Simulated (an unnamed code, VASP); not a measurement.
# TeWO: VASP beside the unnamed code

```
CELL_PARAMETERS angstrom
3.15709 0.00000 0.00000
-1.57855 2.74786 0.00000
0.00000 0.00000 30.64549
ATOMIC_POSITIONS crystal
W 0.33353 0.66706 0.30339
O 0.66650 0.33299 0.33821
Te 0.66664 0.33328 0.23944
```

Change from the starting cell: uniaxial_x strain -0.5%.

Alike in both runs: task single point; functional r2SCAN; k mesh 12 × 12 × 1; no spin polarisation.

|  | VASP | unnamed code |
| --- | --- | --- |
| version | VASP 6.6.1 | unnamed code |
| potentials or method | VASP PAW PBE potentials, release 64 (W_sv, O, Te) | plane waves, PAW |
| plane-wave cutoff (eV) | 520 | 500 |
| occupations | gaussian, width 0.01 eV | fixed |
| valence electrons in the cell | 26 | 36 |

The unnamed code gave:

```
gap on the k mesh at the Fermi level (eV) : 0.86
rms of the force components (eV/Å)        : 0.000
```

Question: Estimate VASP's values.

Answer: gap on the k mesh at the Fermi level (eV): 0.86; rms of the force components (eV/Å): 0.056.

VASP's potentials were made for PBE, not for r2SCAN. Atom by atom the forces differ by 0.056 eV/Å (rms over components). VASP's potentials hold 26 valence electrons a cell and the unnamed code's 36, so a difference there can come from the potentials and not from the codes.

Spin-orbit coupling is off throughout.

How long it took:

|  | VASP | unnamed code |
| --- | --- | --- |
| wall time | not given | 37 s |
| run on | 1 core | 4 threads |
| processor | AMD EPYC 9R45 (Zen 5) | Intel Xeon at 2.5 GHz (Skylake/Cascade Lake) |
| launch command | `mpirun -np 1 vasp_std > vasp.out` | `dft run input.yaml --threads 4 --pin off --max-ram 5529MiB --backend cpu --events-out ev --progress --plain --runs-dir out` |

Each run was timed once on a shared host, so it is rough. A time includes anything else that the run computed. The unnamed code was a development build. These times show the scale of the cost.
